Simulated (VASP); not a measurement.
ZnO, 8 atoms in the cell. Symmetry: Cmc2_1, No. 36, orthorhombic system. The conventional cell has a = 3.292 Å, b = 5.684 Å, c = 5.271 Å, α = 90.00°, β = 90.00°, γ = 90.00°. Zn (site symmetry m) has 4 O at 1.99 to 2.01 Å within 2.6 Å. Within 2.6 Å of O (site symmetry m) lie 4 Zn at 1.99 to 2.01 Å. 

- Program: VASP 6.6.1
- Task: single point
- Functional: PBE
- Potentials or basis: VASP PAW PBE potentials, release 64 (Zn, O)
- Cutoff: 600 eV
- k mesh: 8 × 6 × 6
- Occupations: gaussian, width 0.02 eV
- Spin: no spin polarisation
- Dipole correction: no
- Further INCAR settings: ALGO = Normal; EDIFF = 1e-06; NBANDS = 46

Potentials or basis: VASP PAW PBE potentials, release 64 (Zn, O).

Run with:

```sh
$ cat potpaw_PBE.64/Zn/POTCAR potpaw_PBE.64/O/POTCAR > POTCAR
$ mpirun -np 1 vasp_std > vasp.out
```

Hardware: 1 thread of Oxide Virtual Turin-like Processor, on a shared host.

Question: Estimate the wall time of this run.

Answer: Wall time 8.6 min on 1 thread of Oxide Virtual Turin-like Processor (shared host), peak memory 0.41 GiB. Counts: scf iterations 16, k points 80.
